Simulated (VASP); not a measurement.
# Ca2Sc (Fd-3m) in VASP: notebook, part 2 of 2

VASP 6.6.1.

### 3 Single point, PBE

This run uses another cell than the first one, of 36.15 Å³/atom.

Input file INCAR:

```
SYSTEM = Ca2Sc
PREC = Accurate ; ENCUT = 520
EDIFF = 1E-6 ; ISMEAR = 0
SIGMA = 0.1 ; LREAL = .FALSE.
LASPH = .TRUE. ; NELM = 60
ALGO = Normal ; ISIF = 2
LWAVE = .FALSE. ; LCHARG = .FALSE.
GGA = PE ; NBANDS = 40
```

Input file KPOINTS:

```
Automatic mesh
0
G
  4 4 4
  0 0 0
```

Input file POSCAR:

```
Ca2Sc
1.0
    0.0000000000      4.7688923183      4.7688923183
    4.7688923183      0.0000000000      4.7688923183
    4.7688923183      4.7688923183      0.0000000000
Ca Sc
4 2
Direct
    0.6250000000      0.6250000000      0.6250000000
    0.1250000000      0.6250000000      0.6250000000
    0.6250000000      0.6250000000      0.1250000000
    0.6250000000      0.1250000000      0.6250000000
    0.0000000000      0.0000000000      0.0000000000
    0.2500000000      0.2500000000      0.2500000000
```

Potentials or basis: VASP PAW PBE potentials, release 64 (Ca_sv, Sc_sv).

Launch:

```console
$ cat potpaw_PBE.64/Ca_sv/POTCAR potpaw_PBE.64/Sc_sv/POTCAR > POTCAR
$ mpirun -np 1 vasp_std > vasp.out
```

OUTCAR:

```text
SYSTEM = Ca2Sc
   PREC = Accurate
   ENCUT = 520
   EDIFF = 1E-6
   ISMEAR = 0
   LREAL = .FALSE.
   LASPH = .TRUE.
   NELM = 60
   ISIF = 2
   GGA = PE

 ion  position               nearest neighbor table
   1  0.625  0.625  0.625-
   2  0.125  0.625  0.625-
   3  0.625  0.625  0.125-
   4  0.625  0.125  0.625-
   5  0.000  0.000  0.000-
   6  0.250  0.250  0.250-

  LATTYP: Found a face centered cubic cell.
 ALAT       =     9.5377846366

  Lattice vectors:

 A1 = (   0.0000000000,   4.7688923183,   4.7688923183)
 A2 = (   4.7688923183,   0.0000000000,   4.7688923183)
 A3 = (   4.7688923183,   4.7688923183,   0.0000000000)

Analysis of symmetry for initial positions (statically):
=====================================================================
 Subroutine PRICEL returns:
 Original cell was already a primitive cell.

 Routine SETGRP: Setting up the symmetry group for a
 face centered cubic supercell.

 Subroutine GETGRP returns: Found 48 space group operations
 (whereof 24 operations were pure point group operations)
 out of a pool of 48 trial point group operations.

The static configuration has the point symmetry T_d .
 The point group associated with its full space group is O_h .

Analysis of symmetry for dynamics (positions and initial velocities):
=====================================================================
 Subroutine PRICEL returns:
 Original cell was already a primitive cell.

 Routine SETGRP: Setting up the symmetry group for a
 face centered cubic supercell.

 Subroutine GETGRP returns: Found 48 space group operations
 (whereof 24 operations were pure point group operations)
 out of a pool of 48 trial point group operations.

The dynamic configuration has the point symmetry T_d .
 The point group associated with its full space group is O_h .

 Subroutine INISYM returns: Found 48 space group operations
 (whereof 24 operations are pure point group operations),
 and found     1 'primitive' translations

----------------------------------------------------------------------------------------

                                     Primitive cell

  volume of cell :     216.9115

  direct lattice vectors                    reciprocal lattice vectors
     0.000000000  4.768892318  4.768892318    -0.104846150  0.104846150  0.104846150
     4.768892318  0.000000000  4.768892318     0.104846150 -0.104846150  0.104846150
     4.768892318  4.768892318  0.000000000     0.104846150  0.104846150 -0.104846150

  length of vectors
     6.744232194  6.744232194  6.744232194     0.181598859  0.181598859  0.181598859

  position of ions in fractional coordinates (direct lattice)
     0.625000000  0.625000000  0.625000000
     0.125000000  0.625000000  0.625000000
     0.625000000  0.625000000  0.125000000
     0.625000000  0.125000000  0.625000000
     0.000000000  0.000000000  0.000000000
     0.250000000  0.250000000  0.250000000

  ion indices of the primitive-cell ions
   primitive index   ion index
                 1           1
                 2           2
                 3           3
                 4           4
[... 24 lines left out ...]
 Subroutine IBZKPT returns following result:
 ===========================================

 Found      8 irreducible k-points:

 Following reciprocal coordinates:
            Coordinates               Weight
  0.000000  0.000000  0.000000      1.000000
  0.250000  0.000000  0.000000      8.000000
  0.500000  0.000000  0.000000      4.000000
  0.250000  0.250000  0.000000      6.000000
  0.500000  0.250000  0.000000     24.000000
 -0.250000  0.250000  0.000000     12.000000
  0.500000  0.500000  0.000000      3.000000
 -0.250000  0.500000  0.250000      6.000000
   k-points           NKPTS =      8   k-points in BZ     NKDIM =      8   number of bands    NBANDS=     40
   number of dos      NEDOS =    301   number of ions     NIONS =      6
   total plane-waves  NPLWV = 125000
   dimension x,y,z NGX =    50 NGY =   50 NGZ =   50
   dimension x,y,z NGXF=   100 NGYF=  100 NGZF=  100
   ions per type =               4   2
   NGX,Y,Z   is equivalent  to a cutoff of  12.33, 12.33, 12.33 a.u.
   NGXF,Y,Z  is equivalent  to a cutoff of  24.65, 24.65, 24.65 a.u.
 SYSTEM =  Ca2Sc
   PREC   = accura    normal or accurate (medium, high low for compatibility)
   ISTART =      0    job   : 0-new  1-cont  2-samecut
   ICHARG =      2    charge: 1-file 2-atom 10-const
   ISPIN  =      1    spin polarized calculation?
   LNONCOLLINEAR =      F non collinear calculations
   LSORBIT =      F    spin-orbit coupling
   LASPH  =      T    aspherical Exc in radial PAW
   ENCUT  =  520.0 eV  38.22 Ry    6.18 a.u.  12.54 12.54 12.54*2*pi/ulx,y,z
   NELM   =     60;   NELMIN=  2; NELMDL= -5     # of ELM steps
   EDIFF  = 0.1E-05   stopping-criterion for ELM
   LREAL  =      F    real-space projection
   EDIFFG = 0.1E-04   stopping-criterion for IOM
   NSW    =      0    number of steps for IOM
   IBRION =     -1    ionic relax: 0-MD 1-quasi-New 2-CG
   NFREE  =      0    steps in history (QN), initial steepest desc. (CG)
   ISIF   =      2    stress and relaxation
   ISYM   =      2    0-nonsym 1-usesym 2-fastsym
   POTIM  = 0.5000    time-step for ionic-motion
   TEBEG  =    0.0;   TEEND  =   0.0 temperature during run
   PSTRESS=    0.0 pullay stress
   NELECT =      62.0000    total number of electrons
   NUPDOWN=      -1.0000    fix difference up-down
   EMIN   =  10.00;   EMAX   =-10.00  energy-range for DOS
   EFERMI =   0.00;   METHOD = LEGACY
   ISMEAR =     0;   SIGMA  =   0.10  broadening in eV -4-tet -1-fermi 0-gaus
   EFERMI_NEDOS =   21; number of points for ismear=-14 and -15
   IALGO  =     38    algorithm
   IMIX   =      4    mixing-type and parameters
     AMIX     =   0.40;   BMIX     =  1.00
     AMIX_MAG =   1.60;   BMIX_MAG =  1.00
  volume/ion in A,a.u.               =      36.15       243.97
  Fermi-wavevector in a.u.,A,eV,Ry     =   1.078395  2.037871 15.822703  1.162936
  Thomas-Fermi vector in A             =   2.214333
   LORBIT       =      0    0 simple, 1 ext, 2 COOP (PROOUT), +10 PAW based schemes
   GGA     = PE    functional components
   LHFCALC =     F    Hartree Fock is set to
   AEXX    =    0.0000 exact exchange contribution
   IVDW    =     0    specifies the selected vdW correction
   LEPSILON=     F    determine dielectric tensor
   LRPA    =     F    only Hartree local field effects (RPA)
 non-spin polarized calculation
 Gauss-broadening in eV      SIGMA  =   0.10
  energy-cutoff  :      520.00
  volume of cell :      216.91
 maximum number of plane-waves:      5874
   NGX = 25   NGY = 25   NGZ = 25

 number of electron      61.9999987 magnetization

 Free energy of the ion-electron system (eV)
  ---------------------------------------------------
  ext. energy  EPLUGINS =         0.00000000
  ---------------------------------------------------
  free energy    TOTEN  =       -17.18563651 eV

  energy without entropy =      -17.07604837  energy(sigma->0) =      -17.13084244

 E-fermi :   2.3536     XC(G=0):  -8.2925

 val. band max:        2.3248963958   @ k =   0.0000   0.0000   0.0000
 cond. band min:       2.3605157527   @ k =  -0.2500   0.2500   0.0000
 fundamental gap:      0.0356193569
 Fermi energy:         2.3535726615

 k-point     1 :       0.0000    0.0000    0.0000
  band No.  band energies     occupation
      1     -48.5150      2.00000
      2     -48.5137      2.00000
      3     -39.2186      2.00000
      4     -39.1573      2.00000
      5     -39.1573      2.00000
      6     -39.1573      2.00000
[... 333 lines left out ...]
     39       3.6174      0.00000
     40       3.7566      0.00000

------------------------ aborting loop because EDIFF is reached ----------------------------------------

  FORCE on cell =-STRESS in cart. coord.  units (eV):
  Direction    XX          YY          ZZ          XY          YZ          ZX
  --------------------------------------------------------------------------------------
  -------------------------------------------------------------------------------------
  Total        0.0300250      0.0300250      0.0300250     -0.0000000     -0.0000000     -0.0000000
  in kB        0.2217746      0.2217746      0.2217746     -0.0000000     -0.0000000     -0.0000000
  external PRESSURE =       0.2217746 kB  Pullay stress =       0.0000000 kB

 VOLUME and BASIS-vectors are now :
 -----------------------------------------------------------------------------
  energy-cutoff  :      520.00
  volume of cell :      216.91
      direct lattice vectors                 reciprocal lattice vectors
     0.000000000  4.768892318  4.768892318    -0.104846150  0.104846150  0.104846150
     4.768892318  0.000000000  4.768892318     0.104846150 -0.104846150  0.104846150
     4.768892318  4.768892318  0.000000000     0.104846150  0.104846150 -0.104846150

 POSITION                                       TOTAL-FORCE (eV/Angst)
 -----------------------------------------------------------------------------------
      5.96112      5.96112      5.96112         0.000000      0.000000     -0.000000
      5.96112      3.57667      3.57667         0.000000      0.000000     -0.000000
      3.57667      3.57667      5.96112         0.000000      0.000000     -0.000000
      3.57667      5.96112      3.57667         0.000000      0.000000     -0.000000
      0.00000      0.00000      0.00000        -0.000000     -0.000000     -0.000000
      2.38445      2.38445      2.38445         0.000000      0.000000      0.000000
 -----------------------------------------------------------------------------------
    total drift:                               -0.000000     -0.000000      0.000000

  FREE ENERGIE OF THE ION-ELECTRON SYSTEM (eV)
  ---------------------------------------------------
  free  energy   TOTEN  =       -17.1856365114 eV

  energy  without entropy=      -17.0760483713  energy(sigma->0) =      -17.13084244
```

OSZICAR:

```text
N       E                     dE             d eps       ncg     rms          rms(c)
DAV:   1     0.850104785776E+03    0.85010E+03   -0.27352E+04   640   0.145E+03
DAV:   2     0.466284822792E+02   -0.80348E+03   -0.79193E+03   808   0.557E+02
DAV:   3    -0.133373805383E+02   -0.59966E+02   -0.56841E+02  1088   0.155E+02
DAV:   4    -0.223659380544E+02   -0.90286E+01   -0.87980E+01  1176   0.361E+01
DAV:   5    -0.233174776248E+02   -0.95154E+00   -0.94603E+00  1040   0.124E+01    0.985E+00
DAV:   6    -0.180145545552E+02    0.53029E+01   -0.34733E+01   896   0.211E+01    0.730E+00
DAV:   7    -0.175429127547E+02    0.47164E+00   -0.12091E+01   944   0.139E+01    0.392E+00
DAV:   8    -0.172407612849E+02    0.30215E+00   -0.16784E+00   992   0.524E+00    0.132E+00
DAV:   9    -0.172400502298E+02    0.71106E-03   -0.15181E-01   928   0.151E+00    0.144E+00
DAV:  10    -0.172323941108E+02    0.76561E-02   -0.74027E-01   952   0.309E+00    0.159E+00
DAV:  11    -0.171889162079E+02    0.43478E-01   -0.31940E-01   880   0.221E+00    0.403E-01
DAV:  12    -0.171901326773E+02   -0.12165E-02   -0.25007E-02  1064   0.643E-01    0.530E-01
DAV:  13    -0.171874595902E+02    0.26731E-02   -0.24150E-03   936   0.275E-01    0.308E-01
DAV:  14    -0.171856454904E+02    0.18141E-02   -0.11039E-02   920   0.450E-01    0.641E-02
DAV:  15    -0.171856871650E+02   -0.41675E-04   -0.39798E-04  1120   0.933E-02    0.674E-02
DAV:  16    -0.171856370275E+02    0.50137E-04   -0.17086E-04   912   0.705E-02    0.116E-02
DAV:  17    -0.171856356556E+02    0.13720E-05   -0.14417E-05   888   0.195E-02    0.264E-03
DAV:  18    -0.171856365114E+02   -0.85585E-06   -0.17655E-06   640   0.903E-03
   1 F= -.17185637E+02 E0= -.17130842E+02  d E =-.109588E+00
```

stdout:

```text
POSCAR found type information on POSCAR CaSc
 POSCAR found :  2 types and       6 ions
 scaLAPACK will be used
 LDA part: xc-table for (Slater+PW92), standard interpolation
 POSCAR, INCAR and KPOINTS ok, starting setup
 FFT: planning ... GRIDC
 FFT: planning ... GRID_SOFT
 FFT: planning ... GRID
 WAVECAR not read
 entering main loop
```

Run time: 3 min. Hardware: 1 thread of Intel Xeon Platinum 8259CL at 2.50GHz (Skylake/Cascade Lake), shared host; peak memory 0.36 GiB.

What came out:

```yaml
Free_energy: -17.1856 eV
Pressure: 0.0 GPa
Band_gap_on_the_k_mesh: zero (bands 31 and 32 overlap by 0.34 eV)
```

Levels at points of the mesh, in eV from the Fermi level:
```tsv
k point	band 27	band 28	band 29	band 30	band 31	band 32	band 33	band 34
(0.00, 0.00, 0.00)	-0.59	-0.59	-0.59	-0.03	-0.03	-0.03	0.04	0.04
(0.50, 0.00, 0.00)	-1.04	-0.75	-0.75	-0.08	-0.08	0.01	0.16	0.21
(0.50, 0.50, 0.00)	-1.42	-1.42	-0.88	-0.88	0.21	0.21	0.32	0.32
```

### 4 Relaxation of cell and atoms, PBE

Input file INCAR:

```
PREC     = Accurate       # precision mode
ENCUT    = 600            # plane-wave cutoff, eV
EDIFF    = 1E-7           # SCF threshold, eV
ISMEAR   = 0              # smearing method
SIGMA    = 0.1            # smearing width, eV
LREAL    = False          # projectors in reciprocal space
LASPH    = True           # aspherical terms in the spheres
NELM     = 80             # most SCF steps
ALGO     = Normal         # electronic algorithm
ISIF     = 3              # what is computed and relaxed
LWAVE    = False          # write WAVECAR
LCHARG   = False          # write CHGCAR
GGA      = PE             # functional
IBRION   = 2              # ionic algorithm
NSW      = 90             # ionic steps
EDIFFG   = -0.04          # ionic threshold
```

Input file KPOINTS:

```
regular mesh
0
Gamma
  4 4 4
```

Changes to POSCAR since step 3:

```diff
@@ -2,5 +2,5 @@
 1.0
-    0.0000000000      4.7688923183      4.7688923183
-    4.7688923183      0.0000000000      4.7688923183
-    4.7688923183      4.7688923183      0.0000000000
+    0.0000000000      4.2431895625      4.2431895625
+    4.2431895625      0.0000000000      4.2431895625
+    4.2431895625      4.2431895625      0.0000000000
 Ca Sc
```

Launch:

```console
$ cat potpaw_PBE.64/Ca_sv/POTCAR potpaw_PBE.64/Sc_sv/POTCAR > POTCAR
$ mpirun -np 1 vasp_std > vasp.out
```

It took 10 min on 1 thread of Intel Xeon Platinum 8259CL at 2.50GHz (Skylake/Cascade Lake), shared host; peak memory 0.35 GiB.

It converged, with:

| Quantity | Value |
| --- | --- |
| Free energy | -17.1724 eV |
| Relaxed volume | 36.27 Å³/atom |
| Relaxed cell | a = 6.752 Å, b = 6.752 Å, c = 6.752 Å, α = 60.00°, β = 60.00°, γ = 60.00° |
| Space group after relaxing (to 0.1 Å) | Fd-3m (No. 227) |
| Energy gained by relaxing | 333.9 meV/atom |
| Ionic steps | 4 |
| Pressure after relaxing | 0.0 GPa |
| Band gap on the k mesh | zero (bands 31 and 32 overlap by 0.34 eV) |

The path:
```tsv
step	energy change (eV)	largest force (eV/Å)	pressure (GPa)	volume (Å³)
1	0.0000	0.0000	13.00	152.79
2	-1.9423	0.0000	1.46	203.19
3	-1.9961	0.0000	-0.43	222.48
4	-2.0032	0.0000	-0.03	217.63
```

Final structure:
```
CELL_PARAMETERS angstrom
0.00000 4.77418 4.77418
4.77418 0.00000 4.77418
4.77418 4.77418 0.00000
ATOMIC_POSITIONS crystal
Ca 0.62500 0.62500 0.62500
Ca 0.12500 0.62500 0.62500
Ca 0.62500 0.62500 0.12500
Ca 0.62500 0.12500 0.62500
Sc 0.00000 0.00000 0.00000
Sc 0.25000 0.25000 0.25000
```

Levels at points of the mesh, in eV from the Fermi level:
```
           k point  band 27  band 28  band 29  band 30  band 31  band 32  band 33  band 34
(0.00, 0.00, 0.00)    -0.59    -0.59    -0.59    -0.03    -0.03    -0.03     0.04     0.04
(0.50, 0.00, 0.00)    -1.04    -0.75    -0.75    -0.08    -0.08     0.01     0.16     0.21
(0.50, 0.50, 0.00)    -1.42    -1.42    -0.88    -0.88     0.21     0.21     0.32     0.32
```

Caveat: the volume moved by over 15 % at a fixed basis, so the end points are rough; the highest band is partly filled, so the run has too few bands.

### 5 The runs side by side

```csv
task,cell,cutoff (eV),gap on the mesh (eV),pressure (GPa)
single point,"a = 6.001 Å, angles 60.0°, 6 atoms",520,none,13.0
single point,"a = 6.744 Å, angles 60.0°, 6 atoms",520,none,0.0
relaxation of cell and atoms,"relaxed from a = 6.001 Å, angles 60.0°, 6 atoms",600,none,0.0
```

Alike in all rows: level PBE; potentials or basis VASP PAW PBE potentials, release 64 (Ca_sv, Sc_sv); no spin polarisation; k mesh 4 × 4 × 4; smearing gaussian 0.1 eV.

Caveats: the cell stands under pressure (at least some runs); the volume moved by over 15 % at a fixed basis, so the end points are rough (at least some runs); the highest band is partly filled, so the run has too few bands (at least some runs).

Absolute energies hang on the potentials; compare differences alone.

The gap in the log of VASP goes by the Fermi energy; the results here count the filled bands.